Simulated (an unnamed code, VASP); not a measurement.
# AlGa3N4 in VASP and in the unnamed code

INCAR

```
PREC = Accurate
ENCUT = 520
EDIFF = 1E-6
ISMEAR = 0
SIGMA = 0.05
LREAL = F
LASPH = T
NELM = 100
ALGO = Normal
ISIF = 2
LWAVE = F
LCHARG = F
NBANDS = 41
```

The input KPOINTS:

```
regular mesh
0
Gamma
  6 6 6
```

File POSCAR:

```
AlGa3N4
1.0
    4.4307867246     -0.1323303965     -0.1323303965
   -0.1323303965      4.4307867246     -0.1323303965
   -0.1323303965     -0.1323303965      4.4307867246
Al Ga N
1 3 4
Direct
    0.0000000000      0.0000000000      0.0000000000
    0.5000000000      0.5000000000      0.0000000000
    0.5000000000      0.0000000000      0.5000000000
    0.0000000000      0.5000000000      0.5000000000
    0.7548078379      0.7548078379      0.2451921621
    0.7548078379      0.2451921621      0.7548078379
    0.2451921621      0.7548078379      0.7548078379
    0.2451921621      0.2451921621      0.2451921621
```

Input for the unnamed code:

```yaml
crystal:
  lattice:
    - [4.4307867246, -0.1323303965, -0.1323303965]
    - [-0.1323303965, 4.4307867246, -0.1323303965]
    - [-0.1323303965, -0.1323303965, 4.4307867246]
  atoms:
    - { symbol: Al, position: [0.0, 0.0, 0.0] }
    - { symbol: Ga, position: [0.5, 0.5, 0.0] }
    - { symbol: Ga, position: [0.5, 0.0, 0.5] }
    - { symbol: Ga, position: [0.0, 0.5, 0.5] }
    - { symbol: "N", position: [0.7548078379, 0.7548078379, 0.2451921621] }
    - { symbol: "N", position: [0.7548078379, 0.2451921621, 0.7548078379] }
    - { symbol: "N", position: [0.2451921621, 0.7548078379, 0.7548078379] }
    - { symbol: "N", position: [0.2451921621, 0.2451921621, 0.2451921621] }
basis:
  ecutwfc: 520.0
kpoints:
  mp_grid: { grid: [6, 6, 6] }
hamiltonian:
  xc: lda
  pseudopotentials: { kind: paw, paw: { folder: soft_1 } }
scf:
  occupations: { method: gaussian, width: 0.05 }
output:
  forces: true
  stress: true
  eigenvalues: true
  write_density: true
  write_potential: true
  elf: true
  volumetric_format: npy
```

Alike in both runs: task single point; functional LDA; k mesh 6 × 6 × 6; occupations gaussian, width 0.05 eV; no spin polarisation.

|  | VASP | unnamed code |
| --- | --- | --- |
| version | VASP 6.6.1 | unnamed code |
| potentials or method | VASP PAW LDA potentials, release 64 (Al, Ga_d, N) | scalar-relativistic, plane waves, PAW |
| plane-wave cutoff (eV) | 520 | 520 |
| valence electrons in the cell | 62 | 62 |

VASP gave:

| Quantity | Value |
| --- | --- |
| gap on the k mesh at the Fermi level (eV) | 2.20 |
| least direct gap on the mesh (eV) | 2.20 |
| pressure (GPa) | 3.6 |
| traceless stress, the component that is largest in VASP (GPa) | 14.26 |
| rms of the force components (eV/Å) | 0.843 |

Task: Estimate the unnamed code's values.

Result: gap on the k mesh at the Fermi level (eV): 2.20; least direct gap on the mesh (eV): 2.20; pressure (GPa): 2.6; traceless stress, the component that is largest in VASP (GPa): 14.05; rms of the force components (eV/Å): 0.817.

The unnamed code warns that its potentials were made for another functional, while VASP's fit it. LDA's correlation is that of Perdew and Zunger in VASP and of Perdew and Wang (1992) in the unnamed code. Atom by atom the forces differ by 0.028 eV/Å (rms over components).

How long it took:

- unnamed code: 9.3 s of wall time on 2 threads of an Arm Neoverse V2, started by `dft run input.yaml --threads 2 --pin off --max-ram 4096MiB --backend cpu --events-out ev --progress --plain --runs-dir out`.

Each run was timed once on a shared host, so it is rough. A time includes anything else that the run computed. The unnamed code was a development build.
